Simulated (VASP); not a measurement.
# InP (F-43m) in VASP: single point with r2SCAN+rVV10

Aim: the single point of InP with r2SCAN+rVV10.

Program: VASP 6.6.1. These are calculated values, not measurements. Logs are shortened: lines on timing, memory, paths and dates and some standing lists are left out, and cuts for length are marked.

### 1 The cell of the first run

It takes space group F-43m (No. 216, cubic). Conventional cell: a = 5.886 Å, b = 5.886 Å, c = 5.886 Å, α = 90.00°, β = 90.00°, γ = 90.00°. Within 3.4 Å of In (site symmetry -43m) lie 4 P at 2.55 Å. Within 3.4 Å of P (site symmetry -43m) lie 4 In at 2.55 Å.

### 2 Single point, r2SCAN+rVV10

POSCAR

```
InP
1.0
    0.0000000000      2.9429261236      2.9429261236
    2.9429261236      0.0000000000      2.9429261236
    2.9429261236      2.9429261236      0.0000000000
In P
1 1
Direct
    0.0000000000      0.0000000000      0.0000000000
    0.2500000000      0.2500000000      0.2500000000
```

INCAR.step1

```
SYSTEM = InP
PREC = Accurate ; ENCUT = 550
ISMEAR = 0 ; SIGMA = 0.02
LREAL = .FALSE. ; LASPH = .TRUE.
NELM = 120 ; NBANDS = 16
GGA = PE ; ALGO = Normal
EDIFF = 1E-5 ; LWAVE = .TRUE.
LCHARG = .FALSE. ; GGA_COMPAT = .FALSE.
```

INCAR.step2

```
SYSTEM = InP
PREC = Accurate ; ENCUT = 550
EDIFF = 1E-6 ; ISMEAR = 0
SIGMA = 0.02 ; LREAL = .FALSE.
LASPH = .TRUE. ; NELM = 120
ALGO = Normal ; ISIF = 2
LWAVE = .FALSE. ; LCHARG = .TRUE.
METAGGA = R2SCAN ; LMIXTAU = .TRUE.
LUSE_VDW = .TRUE. ; IVDW_NL = 2
BPARAM = 11.95 ; CPARAM = 0.0093
LELF = .TRUE. ; LVHAR = .TRUE.
NBANDS = 16 ; ISTART = 1
GGA_COMPAT = .FALSE.
```

KPOINTS

```
Automatic mesh
0
G
  8 8 8
  0 0 0
```

Potentials or basis: VASP PAW PBE potentials, release 64 (In_d, P).

Command:

```sh
> cat potpaw_PBE.64/In_d/POTCAR potpaw_PBE.64/P/POTCAR > POTCAR
> cp INCAR.step1 INCAR
> mpirun -np 1 vasp_std > vasp.out
> cp INCAR.step2 INCAR
> mpirun -np 1 vasp_std > vasp.out
```

OUTCAR:

```text
SYSTEM = InP
   PREC = Accurate
   ENCUT = 550
   EDIFF = 1E-6
   ISMEAR = 0
   LREAL = .FALSE.
   LASPH = .TRUE.
   NELM = 120
   ISIF = 2
   METAGGA = R2SCAN
   IVDW_NL = 2
   BPARAM = 11.95
   ISTART = 1

 ion  position               nearest neighbor table
   1  0.000  0.000  0.000-   2 2.55   2 2.55   2 2.55   2 2.55
   2  0.250  0.250  0.250-   1 2.55   1 2.55   1 2.55   1 2.55

  LATTYP: Found a face centered cubic cell.
 ALAT       =     5.8858522472

  Lattice vectors:

 A1 = (   0.0000000000,   2.9429261236,   2.9429261236)
 A2 = (   2.9429261236,   0.0000000000,   2.9429261236)
 A3 = (   2.9429261236,   2.9429261236,   0.0000000000)

Analysis of symmetry for initial positions (statically):
=====================================================================
 Subroutine PRICEL returns:
 Original cell was already a primitive cell.

 Routine SETGRP: Setting up the symmetry group for a
 face centered cubic supercell.

 Subroutine GETGRP returns: Found 24 space group operations
 (whereof 24 operations were pure point group operations)
 out of a pool of 48 trial point group operations.

The static configuration has the point symmetry T_d .

Analysis of symmetry for dynamics (positions and initial velocities):
=====================================================================
 Subroutine PRICEL returns:
 Original cell was already a primitive cell.

 Routine SETGRP: Setting up the symmetry group for a
 face centered cubic supercell.

 Subroutine GETGRP returns: Found 24 space group operations
 (whereof 24 operations were pure point group operations)
 out of a pool of 48 trial point group operations.

The dynamic configuration has the point symmetry T_d .

 Subroutine INISYM returns: Found 24 space group operations
 (whereof 24 operations are pure point group operations),
 and found     1 'primitive' translations

----------------------------------------------------------------------------------------

                                     Primitive cell

  volume of cell :      50.9763

  direct lattice vectors                    reciprocal lattice vectors
     0.000000000  2.942926124  2.942926124    -0.169898930  0.169898930  0.169898930
     2.942926124  0.000000000  2.942926124     0.169898930 -0.169898930  0.169898930
     2.942926124  2.942926124  0.000000000     0.169898930  0.169898930 -0.169898930

  length of vectors
[... 82 lines left out ...]
   EDIFF  = 0.1E-05   stopping-criterion for ELM
   LREAL  =      F    real-space projection
   EDIFFG = 0.1E-04   stopping-criterion for IOM
   NSW    =      0    number of steps for IOM
   IBRION =     -1    ionic relax: 0-MD 1-quasi-New 2-CG
   NFREE  =      0    steps in history (QN), initial steepest desc. (CG)
   ISIF   =      2    stress and relaxation
   ISYM   =      2    0-nonsym 1-usesym 2-fastsym
   POTIM  = 0.5000    time-step for ionic-motion
   TEBEG  =    0.0;   TEEND  =   0.0 temperature during run
   PSTRESS=    0.0 pullay stress
   NELECT =      18.0000    total number of electrons
   NUPDOWN=      -1.0000    fix difference up-down
   EMIN   =  10.00;   EMAX   =-10.00  energy-range for DOS
   EFERMI =   0.00;   METHOD = LEGACY
   ISMEAR =     0;   SIGMA  =   0.02  broadening in eV -4-tet -1-fermi 0-gaus
   EFERMI_NEDOS =   21; number of points for ismear=-14 and -15
   IALGO  =     38    algorithm
   IMIX   =      4    mixing-type and parameters
     AMIX     =   0.40;   BMIX     =  1.00
     AMIX_MAG =   1.60;   BMIX_MAG =  1.00
  volume/ion in A,a.u.               =      25.49       172.00
  Fermi-wavevector in a.u.,A,eV,Ry     =   1.157114  2.186629 18.217028  1.338914
  Thomas-Fermi vector in A             =   2.293729
   LORBIT       =      0    0 simple, 1 ext, 2 COOP (PROOUT), +10 PAW based schemes
   METAGGA = R2SCAN    functional components
   LHFCALC =     F    Hartree Fock is set to
   AEXX    =    0.0000 exact exchange contribution
   IVDW_NL    =     2    kernel type
   BPARAM     =11.9500
   IVDW    =     0    specifies the selected vdW correction
   LEPSILON=     F    determine dielectric tensor
   LRPA    =     F    only Hartree local field effects (RPA)
 non-spin polarized calculation
 Gauss-broadening in eV      SIGMA  =   0.02
  energy-cutoff  :      550.00
  volume of cell :       50.98
 maximum number of plane-waves:      1524
   NGX = 15   NGY = 15   NGZ = 15

 number of electron      18.0000008 magnetization

 Free energy of the ion-electron system (eV)
  ---------------------------------------------------
  ext. energy  EPLUGINS =         0.00000000
  ---------------------------------------------------
  free energy    TOTEN  =       -31.81156017 eV

  energy without entropy =      -31.81156017  energy(sigma->0) =      -31.81156017

 E-fermi :   4.9729     XC(G=0):  -9.8837

 val. band max:        4.8621788034   @ k =   0.0000   0.0000   0.0000
 cond. band min:       5.9282858510   @ k =   0.0000   0.0000   0.0000
 fundamental gap:      1.0661070475
 Fermi energy:         4.9728623623

 k-point     1 :       0.0000    0.0000    0.0000
  band No.  band energies     occupation
      1      -9.7516      2.00000
      2      -9.7516      2.00000
      3      -9.7516      2.00000
      4      -9.5784      2.00000
      5      -9.5784      2.00000
      6      -7.0585      2.00000
[... 433 lines left out ...]
      3      -9.6791      2.00000
      4      -9.5844      2.00000
      5      -9.5654      2.00000
      6      -4.9642      2.00000
[... 8 lines left out ...]
     15      16.0612      0.00000
     16      16.7636      0.00000

 [... further k-points ...]

------------------------ aborting loop because EDIFF is reached ----------------------------------------

  FORCE on cell =-STRESS in cart. coord.  units (eV):
  Direction    XX          YY          ZZ          XY          YZ          ZX
  --------------------------------------------------------------------------------------
  -------------------------------------------------------------------------------------
  Total       -0.0109997     -0.0109997     -0.0109997     -0.0000000      0.0000000     -0.0000000
  in kB       -0.3457193     -0.3457193     -0.3457193     -0.0000000      0.0000000     -0.0000000
  external PRESSURE =      -0.3457193 kB  Pullay stress =       0.0000000 kB

 VOLUME and BASIS-vectors are now :
 -----------------------------------------------------------------------------
  energy-cutoff  :      550.00
  volume of cell :       50.98
      direct lattice vectors                 reciprocal lattice vectors
     0.000000000  2.942926124  2.942926124    -0.169898930  0.169898930  0.169898930
     2.942926124  0.000000000  2.942926124     0.169898930 -0.169898930  0.169898930
     2.942926124  2.942926124  0.000000000     0.169898930  0.169898930 -0.169898930

 POSITION                                       TOTAL-FORCE (eV/Angst)
 -----------------------------------------------------------------------------------
      0.00000      0.00000      0.00000         0.000000      0.000000      0.000000
      1.47146      1.47146      1.47146        -0.000000     -0.000000     -0.000000
 -----------------------------------------------------------------------------------
    total drift:                               -0.000000     -0.000000     -0.000000

  FREE ENERGIE OF THE ION-ELECTRON SYSTEM (eV)
  ---------------------------------------------------
  free  energy   TOTEN  =       -31.8115601658 eV

  energy  without entropy=      -31.8115601658  energy(sigma->0) =      -31.81156017
```

Run time: 1.8 min. Hardware: 1 thread of Intel Xeon 8481C, shared host; peak memory 0.33 GiB.

Results:

| Quantity | Value |
| --- | --- |
| Free energy | -31.8116 eV |
| Pressure | 0.0 GPa |
| Band gap on the k mesh | 1.07 eV |

Caveat: the PAW data sets were made with another functional, which shifts forces and pressure a little; spin-orbit coupling is left out, which moves the levels of the heavy elements.
